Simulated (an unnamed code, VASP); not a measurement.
# Ba4Ru: VASP beside the unnamed code

INCAR

```
ALGO = Normal
EDIFF = 1E-7
EDIFFG = -0.04
ENCUT = 600
GGA = PE
IBRION = 2
ISIF = 3
ISMEAR = 0
LASPH = T
LCHARG = F
LREAL = F
LWAVE = F
NELM = 100
NSW = 90
PREC = Accurate
SIGMA = 0.1
```

Contents of KPOINTS:

```
k-points
0
Gamma
  4 4 4
```

The input POSCAR:

```
Ba4Ru
1.0
    5.6074619700      0.0000000000      0.0000000000
    0.0000000000      5.6074619700      0.0000000000
    0.0000000000      0.0000000000      5.6074619700
Ba Ru
4 1
Direct
    0.2500000000      0.2500000000      0.2500000000
    0.7500000000      0.7500000000      0.2500000000
    0.2500000000      0.7500000000      0.7500000000
    0.7500000000      0.2500000000      0.7500000000
    0.0000000000      0.0000000000      0.0000000000
```

Input for the unnamed code:

```yaml
crystal:
  lattice:
    - [5.60746197, 0.0, 0.0]
    - [0.0, 5.60746197, 0.0]
    - [0.0, 0.0, 5.60746197]
  atoms:
    - { symbol: Ba, position: [0.25, 0.25, 0.25] }
    - { symbol: Ba, position: [0.75, 0.75, 0.25] }
    - { symbol: Ba, position: [0.25, 0.75, 0.75] }
    - { symbol: Ba, position: [0.75, 0.25, 0.75] }
    - { symbol: Ru, position: [0.0, 0.0, 0.0] }
basis:
  ecutwfc: 420
kpoints:
  mp_grid: { grid: [4, 4, 4] }
hamiltonian:
  xc: pbe
scf:
  occupations: { method: gaussian, width: 0.1 }
  lower_state_search: "off"
output:
  forces: true
  stress: true
  eigenvalues: true
relax:
  adjacent_minimum: "off"
  f_tol: 0.04
  max_steps: 70
  cell: { stress_tol: 0.4 }
```

Change from the starting cell: species swapped into the SnI4 type (P-43m, No. 215).

Alike in both runs: task relaxation of cell and atoms; functional PBE; k mesh 4 × 4 × 4; occupations gaussian, width 0.1 eV; no spin polarisation.

```csv
,VASP,unnamed code
version,VASP 6.6.1,unnamed code
potentials or method,"VASP PAW PBE potentials, release 64 (Ba_sv, Ru_pv), cutoff 600 eV","scalar-relativistic, plane waves, PAW"
valence electrons in the cell,54,56
```

VASP gave:

```
gap on the k mesh at the Fermi level, each at its own relaxed structure (eV) : none
relaxed volume (Å³/atom)                                                     : 54.48
relaxed cell length with the largest relative difference (Å)                 : 6.482
```

Task: Which values does the unnamed code return?

Result: gap on the k mesh at the Fermi level, each at its own relaxed structure (eV): none; relaxed volume (Å³/atom): 52.88; relaxed cell length with the largest relative difference (Å): 6.418.

A gap of «none» marks a metal or a gap that the smearing closes. VASP's potentials hold 54 valence electrons a cell and the unnamed code's 56, so a difference there can come from the potentials and not from the codes.

Neither program's run includes spin-orbit coupling. Noted on VASP's run: the volume moved by over 15 %.

Time and hardware:

- unnamed code: 69 s of wall time on 1 thread of an Arm Neoverse V1, started by `dft run input.yaml --threads 1 --pin off --max-ram 2048MiB --backend cpu --events-out ev --progress --plain --runs-dir out`.

Each run was timed once on a shared host, so it is rough. The unnamed code's time covers its whole relaxation, of 8 steps. The unnamed code was a development build. These times show the scale of the cost.
